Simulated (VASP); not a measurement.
Si:

```xyz
3
Lattice="4.3943 0.0000 0.0000 -2.1971 3.8056 0.0000 0.0000 0.0000 2.6937" Properties=species:S:1:pos:R:3 pbc="T T T"
Si    0.0000    0.0000    0.0000
Si    0.0000    2.5370    1.3469
Si    2.1971    1.2685    1.3469
```

This isn't the form of Si at room conditions, which is diamond.

- Program: VASP 6.6.1
- Task: relaxation of cell and atoms
- Functional: RPBE
- Potentials or basis: VASP PAW PBE potentials, release 64 (Si)
- Cutoff: 500 eV
- k mesh: 8 × 8 × 12
- Occupations: fermi-dirac, width 0.1 eV
- Spin: no spin polarisation

At the start: pressure -0.8 GPa; volume 15.02 Å³/atom.

Task: Where does the relaxation end?

Result: Over 10 steps the energy falls by 17.1 meV/atom and the volume is 14.94 Å³/atom (-0.5 %); space group P6/mmm (No. 191, to 0.1 Å) before and after.

Step by step:
| step | energy change (eV) | largest force (eV/Å) | pressure (GPa) | volume (Å³) |
| --- | --- | --- | --- | --- |
| 1 | 0.0000 | 0.0000 | -0.83 | 45.05 |
| 2 | -0.0134 | 0.0000 | 0.21 | 44.54 |
| 3 | -0.0290 | 0.0000 | 4.10 | 43.00 |
| 4 | -0.0331 | 0.0000 | 2.07 | 43.73 |
| 5 | -0.0349 | 0.0000 | 2.72 | 43.48 |
| 6 | -0.0388 | 0.0000 | 2.72 | 43.51 |
| 7 | -0.0407 | 0.0000 | 2.77 | 43.56 |
| 8 | -0.0451 | 0.0000 | 2.09 | 43.85 |
| 9 | -0.0512 | 0.0000 | 0.17 | 44.73 |
| 10 | -0.0512 | 0.0000 | 0.01 | 44.81 |

Final structure:
```
Si
1.0
     4.48751    0.00000    0.00000
    -2.24376    3.88630    0.00000
     0.00000    0.00000    2.56933
Si
3
Direct
  0.00000 0.00000 0.00000
  0.33333 0.66667 0.50000
  0.66667 0.33333 0.50000
```

Caveat: the PAW data sets were made with another functional, which shifts forces and pressure a little.

Time and hardware: the RPBE cell relaxation behind this (3 atoms in its input) took 94 s of wall time on one MPI rank of AMD EPYC 7R43 (Zen 3). The command was `mpirun -np 1 vasp_std > vasp.out`. The host was shared with other jobs, which can slow a run.
